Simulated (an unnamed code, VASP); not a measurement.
# Two plane-wave programs on S

```
S
1.0
    -1.67936    1.67936    2.55490
     1.67936   -1.67936    2.55490
     1.67936    1.67936   -2.55490
S
1
Direct
  0.00000 0.00000 0.00000
```

Alike in both runs: task relaxation of cell and atoms; functional PBEsol; k mesh 8 × 8 × 8; occupations gaussian, width 0.1 eV; no spin polarisation.

```csv
,VASP,unnamed code
version,VASP 6.6.1,unnamed code
potentials or method,"VASP PAW PBE potentials, release 64 (S), cutoff 600 eV","scalar-relativistic, plane waves, PAW"
valence electrons in the cell,6,6
```

The unnamed code gave:

```
gap on the k mesh at the Fermi level, each at its own relaxed structure (eV) : none
relaxed volume (Å³/atom)                                                     : 18.92
relaxed cell length with the largest relative difference (Å)                 : 3.840
```

Question: What did VASP give for the same quantities?

Answer: gap on the k mesh at the Fermi level, each at its own relaxed structure (eV): none; relaxed volume (Å³/atom): 18.96; relaxed cell length with the largest relative difference (Å): 3.845.

VASP's potentials were made for PBE, not for PBEsol. A gap of «none» marks a metal or a gap that the smearing closes.

Noted on VASP's run: the volume moved by over 15 %.

Cost of the runs:

|  | VASP | unnamed code |
| --- | --- | --- |
| wall time | not given | 3.2 s |
| run on | 1 core | 4 threads |
| processor | Intel Xeon Platinum 8559C (Emerald Rapids) | not recorded |
| launch command | `mpirun -np 1 vasp_std > vasp.out` | `dft run input.yaml --threads 4 --pin off --max-ram 8192MiB --backend cpu --events-out ev --progress --plain --runs-dir out` |

Each time is that of a single run on a host shared with other jobs, which can slow it. The unnamed code's time covers its whole relaxation, of 19 steps. The unnamed code was a development build. These times show the scale of the cost.
